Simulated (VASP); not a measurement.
# AlAs (R3m) in VASP: single point with PBEsol

Aim: the single point of AlAs with PBEsol.

Everything below comes from runs of VASP 6.6.1. Logs are shortened: lines on timing, memory, paths and dates and some standing lists are left out, and cuts for length are marked.

**1. The cell of the first run**

It takes space group R3m (No. 160, trigonal). Conventional cell: a = 3.983 Å, b = 3.983 Å, c = 9.903 Å, α = 90.00°, β = 90.00°, γ = 120.00°. Within 3.2 Å of Al (site symmetry 3m) lie 4 As at 2.44 to 2.48 Å. As (site symmetry 3m) has 4 Al at 2.44 to 2.48 Å within 3.2 Å.

**2. Single point, PBEsol (equal xy, yz and zx shear strains of +1 %)**

INCAR

```
  PREC = Accurate
  ENCUT = 500
  EDIFF = 1E-6
  ISMEAR = -1
  SIGMA = 0.05
  LREAL = False
  LASPH = True
  NELM = 120
  ALGO = Normal
  ISIF = 2
  LWAVE = False
  LCHARG = True
  GGA = PS
  LELF = True
  LVHAR = True
  NBANDS = 11
  GGA_COMPAT = False
```

KPOINTS

```
Automatic mesh
0
Gamma
  10 10 10
```

POSCAR

```
AlAs
1.0
    0.0283040000      2.8445520000      2.8445520000
    2.8445520000      0.0283040000      2.8445520000
    2.8445520000      2.8445520000      0.0283040000
Al As
1 1
Direct
    0.0000000000      0.0000000000      0.0000000000
    0.7500000000      0.7500000000      0.7500000000
```

Potentials or basis: VASP PAW PBE potentials, release 64 (Al, As).

Started as:

```
$ cat potpaw_PBE.64/Al/POTCAR potpaw_PBE.64/As/POTCAR > POTCAR
$ mpirun -np 1 vasp_std > vasp.out
```

OUTCAR:

```text
PREC = Accurate
   ENCUT = 500
   EDIFF = 1E-6
   ISMEAR = -1
   LREAL = False
   LASPH = True
   NELM = 120
   ISIF = 2
   GGA = PS

 ion  position               nearest neighbor table
   1  0.000  0.000  0.000-   2 2.44   2 2.44   2 2.44   2 2.48
   2  0.750  0.750  0.750-   1 2.44   1 2.44   1 2.44   1 2.48

  LATTYP: Found a trigonal (rhomboedric) cell.
 ALAT       =     4.0229035879
 COS(alpha) =     0.5099250056

  Lattice vectors:

 A1 = (   0.0283040000,   2.8445520000,   2.8445520000)
 A2 = (   2.8445520000,   0.0283040000,   2.8445520000)
 A3 = (   2.8445520000,   2.8445520000,   0.0283040000)

Analysis of symmetry for initial positions (statically):
=====================================================================
 Subroutine PRICEL returns:
 Original cell was already a primitive cell.

 Routine SETGRP: Setting up the symmetry group for a
 trigonal (rhombohedral) supercell.

 Subroutine GETGRP returns: Found  6 space group operations
 (whereof  6 operations were pure point group operations)
 out of a pool of 12 trial point group operations.

The static configuration has the point symmetry C_3v.

Analysis of symmetry for dynamics (positions and initial velocities):
=====================================================================
 Subroutine PRICEL returns:
 Original cell was already a primitive cell.

 Routine SETGRP: Setting up the symmetry group for a
 trigonal (rhombohedral) supercell.

 Subroutine GETGRP returns: Found  6 space group operations
 (whereof  6 operations were pure point group operations)
 out of a pool of 12 trial point group operations.

The dynamic configuration has the point symmetry C_3v.

 Subroutine INISYM returns: Found  6 space group operations
 (whereof  6 operations are pure point group operations),
 and found     1 'primitive' translations

----------------------------------------------------------------------------------------

                                     Primitive cell

  volume of cell :      45.3462

  direct lattice vectors                    reciprocal lattice vectors
     0.028304000  2.844552000  2.844552000    -0.178420099  0.176662266  0.176662266
     2.844552000  0.028304000  2.844552000     0.176662266 -0.178420099  0.176662266
     2.844552000  2.844552000  0.028304000     0.176662266  0.176662266 -0.178420099

  length of vectors
     4.022903588  4.022903588  4.022903588     0.307006261  0.307006261  0.307006261

  position of ions in fractional coordinates (direct lattice)
     0.000000000  0.000000000  0.000000000
     0.750000000  0.750000000  0.750000000

  ion indices of the primitive-cell ions
   primitive index   ion index
                 1           1
                 2           2

----------------------------------------------------------------------------------------

 KPOINTS: Automatic mesh

Automatic generation of k-mesh.
 Grid dimensions read from file:
 generate k-points for:   10   10   10

 Generating k-lattice:

  Cartesian coordinates                     Fractional coordinates (reciprocal lattice)
    -0.017842010  0.017666227  0.017666227     0.100000000 -0.000000000 -0.000000000
     0.017666227 -0.017842010  0.017666227    -0.000000000  0.100000000 -0.000000000
     0.017666227  0.017666227 -0.017842010    -0.000000000 -0.000000000  0.100000000

  Length of vectors
     0.030700626  0.030700626  0.030700626

  Shift w.r.t. Gamma in fractional coordinates (k-lattice)
     0.000000000  0.000000000  0.000000000

 Subroutine IBZKPT returns following result:
 ===========================================

 Found    116 irreducible k-points:

 Following reciprocal coordinates:
            Coordinates               Weight
  0.000000  0.000000  0.000000      1.000000
  0.100000 -0.000000 -0.000000      6.000000
  0.200000 -0.000000 -0.000000      6.000000
  0.300000  0.000000  0.000000      6.000000
  0.400000 -0.000000 -0.000000      6.000000
  0.500000  0.000000  0.000000      3.000000
[... 16 lines left out ...]
  0.300000  0.300000  0.000000      6.000000
  0.400000  0.300000 -0.000000     12.000000
 [... further k-points ...]
   k-points           NKPTS =    116   k-points in BZ     NKDIM =    116   number of bands    NBANDS=     11
   number of dos      NEDOS =    301   number of ions     NIONS =      2
   total plane-waves  NPLWV =  27000
   dimension x,y,z NGX =    30 NGY =   30 NGZ =   30
   dimension x,y,z NGXF=    60 NGYF=   60 NGZF=   60
   ions per type =               1   1
   NGX,Y,Z   is equivalent  to a cutoff of  12.40, 12.40, 12.40 a.u.
   NGXF,Y,Z  is equivalent  to a cutoff of  24.79, 24.79, 24.79 a.u.
 SYSTEM =  unknown system
   PREC   = accura    normal or accurate (medium, high low for compatibility)
   ISTART =      0    job   : 0-new  1-cont  2-samecut
   ICHARG =      2    charge: 1-file 2-atom 10-const
   ISPIN  =      1    spin polarized calculation?
   LNONCOLLINEAR =      F non collinear calculations
   LSORBIT =      F    spin-orbit coupling
   LASPH  =      T    aspherical Exc in radial PAW
   ENCUT  =  500.0 eV  36.75 Ry    6.06 a.u.   7.33  7.33  7.33*2*pi/ulx,y,z
   NELM   =    120;   NELMIN=  2; NELMDL= -5     # of ELM steps
   EDIFF  = 0.1E-05   stopping-criterion for ELM
   LREAL  =      F    real-space projection
   EDIFFG = 0.1E-04   stopping-criterion for IOM
   NSW    =      0    number of steps for IOM
   IBRION =     -1    ionic relax: 0-MD 1-quasi-New 2-CG
   NFREE  =      0    steps in history (QN), initial steepest desc. (CG)
   ISIF   =      2    stress and relaxation
   ISYM   =      2    0-nonsym 1-usesym 2-fastsym
   POTIM  = 0.5000    time-step for ionic-motion
   TEBEG  =    0.0;   TEEND  =   0.0 temperature during run
   PSTRESS=    0.0 pullay stress
   NELECT =       8.0000    total number of electrons
   NUPDOWN=      -1.0000    fix difference up-down
   EMIN   =  10.00;   EMAX   =-10.00  energy-range for DOS
   EFERMI =   0.00;   METHOD = LEGACY
   ISMEAR =    -1;   SIGMA  =   0.05  broadening in eV -4-tet -1-fermi 0-gaus
   EFERMI_NEDOS =   21; number of points for ismear=-14 and -15
   IALGO  =     38    algorithm
   IMIX   =      4    mixing-type and parameters
     AMIX     =   0.40;   BMIX     =  1.00
     AMIX_MAG =   1.60;   BMIX_MAG =  1.00
  volume/ion in A,a.u.               =      22.67       153.01
  Fermi-wavevector in a.u.,A,eV,Ry     =   0.918173  1.735095 11.470277  0.843042
  Thomas-Fermi vector in A             =   2.043225
   LORBIT       =      0    0 simple, 1 ext, 2 COOP (PROOUT), +10 PAW based schemes
   GGA     = PS    functional components
   LHFCALC =     F    Hartree Fock is set to
   AEXX    =    0.0000 exact exchange contribution
   IVDW    =     0    specifies the selected vdW correction
   LEPSILON=     F    determine dielectric tensor
   LRPA    =     F    only Hartree local field effects (RPA)
 non-spin polarized calculation
  energy-cutoff  :      500.00
  volume of cell :       45.35
 maximum number of plane-waves:      1171
 NGX is ok and might be reduce to    30
   NGX = 15   NGY = 15   NGZ = 15

 number of electron       8.0000000 magnetization

 Free energy of the ion-electron system (eV)
  ---------------------------------------------------
  ext. energy  EPLUGINS =         0.00000000
  ---------------------------------------------------
  free energy    TOTEN  =       -10.06180045 eV

  energy without entropy =      -10.06180042  energy(sigma->0) =      -10.06180043

 E-fermi :   4.4820     XC(G=0):  -9.1962

 val. band max:        3.8213353608   @ k =   0.0000   0.0000   0.0000
 cond. band min:       5.1183015549   @ k =   0.5000   0.5000  -0.0000
 fundamental gap:      1.2969661941
 Fermi energy:         4.4820387271

 k-point     1 :       0.0000    0.0000    0.0000
  band No.  band energies     occupation
      1      -8.0863      2.00000
      2       3.7618      2.00000
      3       3.8213      2.00000
      4       3.8213      2.00000
      5       5.7728      0.00000
      6       7.9430      0.00000
      7       8.1337      0.00000
      8       8.1337      0.00000
      9      12.5168      0.00000
     10      12.7948      0.00000
     11      12.7948      0.00000

 k-point     2 :       0.1000   -0.0000   -0.0000
  band No.  band energies     occupation
      1      -7.9865      2.00000
      2       2.7707      2.00000
      3       3.6609      2.00000
      4       3.7084      2.00000
      5       6.4022      0.00000
      6       8.1627      0.00000
      7       8.3065      0.00000
      8       8.3310      0.00000
      9      12.2839      0.00000
     10      12.3265      0.00000
     11      13.0504      0.00000

 k-point     3 :       0.2000   -0.0000   -0.0000
  band No.  band energies     occupation
      1      -7.7002      2.00000
      2       1.1702      2.00000
      3       3.4198      2.00000
      4       3.4544      2.00000
      5       6.4766      0.00000
      6       8.5053      0.00000
      7       8.6803      0.00000
      8       9.4584      0.00000
      9      11.8606      0.00000
     10      11.9592      0.00000
     11      13.2676      0.00000

 k-point     4 :       0.3000    0.0000    0.0000
  band No.  band energies     occupation
      1      -7.2771      2.00000
      2      -0.2934      2.00000
      3       3.1776      2.00000
      4       3.1974      2.00000
      5       6.1713      0.00000
      6       8.5776      0.00000
      7       8.7349      0.00000
      8      10.8729      0.00000
      9      12.3329      0.00000
     10      12.4960      0.00000
     11      12.9197      0.00000
[... 239 lines left out ...]
 k-point    22 :      -0.2000    0.2000    0.0000
  band No.  band energies     occupation
      1      -7.1278      2.00000
      2      -0.1173      2.00000
      3       1.6084      2.00000
      4       3.2492      2.00000
      5       7.3988      0.00000
      6       8.7847      0.00000
      7       9.0221      0.00000
      8       9.6761      0.00000
      9      10.9680      0.00000
     10      14.2426      0.00000
     11      15.6576      0.00000

 k-point    23 :       0.3000    0.3000    0.0000
  band No.  band energies     occupation
      1      -7.0047      2.00000
      2      -0.0918      2.00000
      3       2.1185      2.00000
      4       2.2041      2.00000
      5       5.9273      0.00000
      6       7.0225      0.00000
      7      11.3638      0.00000
      8      11.4196      0.00000
      9      12.0965      0.00000
     10      14.3686      0.00000
     11      16.8564      0.00000

 k-point    24 :       0.4000    0.3000   -0.0000
  band No.  band energies     occupation
      1      -6.6573      2.00000
      2      -0.7488      2.00000
      3       1.6872      2.00000
      4       1.9400      2.00000
      5       5.8641      0.00000
      6       7.0254      0.00000
      7      11.3143      0.00000
      8      11.7587      0.00000
      9      13.8466      0.00000
     10      15.2480      0.00000
     11      16.7168      0.00000

 [... further k-points ...]

------------------------ aborting loop because EDIFF is reached ----------------------------------------

  FORCE on cell =-STRESS in cart. coord.  units (eV):
  Direction    XX          YY          ZZ          XY          YZ          ZX
  --------------------------------------------------------------------------------------
  -------------------------------------------------------------------------------------
  Total        0.2405021      0.2405021      0.2405021     -0.2149031     -0.2149031     -0.2149031
  in kB        8.4974472      8.4974472      8.4974472     -7.5929789     -7.5929789     -7.5929789
  external PRESSURE =       8.4974472 kB  Pullay stress =       0.0000000 kB

 VOLUME and BASIS-vectors are now :
 -----------------------------------------------------------------------------
  energy-cutoff  :      500.00
  volume of cell :       45.35
      direct lattice vectors                 reciprocal lattice vectors
     0.028304000  2.844552000  2.844552000    -0.178420099  0.176662266  0.176662266
     2.844552000  0.028304000  2.844552000     0.176662266 -0.178420099  0.176662266
     2.844552000  2.844552000  0.028304000     0.176662266  0.176662266 -0.178420099

 POSITION                                       TOTAL-FORCE (eV/Angst)
 -----------------------------------------------------------------------------------
      0.00000      0.00000      0.00000        -0.078621     -0.078621     -0.078621
      4.28806      4.28806      4.28806         0.078621      0.078621      0.078621
 -----------------------------------------------------------------------------------
    total drift:                                0.000004      0.000004      0.000004

  FREE ENERGIE OF THE ION-ELECTRON SYSTEM (eV)
  ---------------------------------------------------
  free  energy   TOTEN  =       -10.0618004485 eV

  energy  without entropy=      -10.0618004212  energy(sigma->0) =      -10.06180043
```

It took 27 s on 1 thread of Intel Xeon 6975P-C (Granite Rapids), shared host; peak memory 0.2 GiB.

What came out:

- Free energy: -10.0618 eV
- Pressure: 0.8 GPa
- Largest force: 0.136 eV/Å
- Band gap on the k mesh: 1.30 eV (least direct gap 1.95 eV)

Forces in eV/Å, atoms in the order of the input:
```
Al  -0.079 -0.079 -0.079
As   0.079  0.079  0.079
```

Levels at points of the mesh, in eV from the valence-band top:
```tsv
k point	band 2	band 3	band 4	band 5	band 6	band 7
(0.00, 0.00, 0.00)	-0.06	0.00	0.00	1.95	4.12	4.31
(0.50, 0.00, 0.00)	-5.62	-0.87	-0.86	2.02	4.52	4.67
(0.50, 0.50, 0.00)	-5.46	-2.25	-2.16	1.30	2.20	10.25
(0.50, 0.50, 0.50)	-5.62	-0.78	-0.78	2.17	4.67	4.67
```

Caveat: the cell differs from its parent crystal (equal xy, yz and zx shear strains of +1 %); the PAW data sets were made with another functional, which shifts forces and pressure a little. A k mesh can miss the band edges.
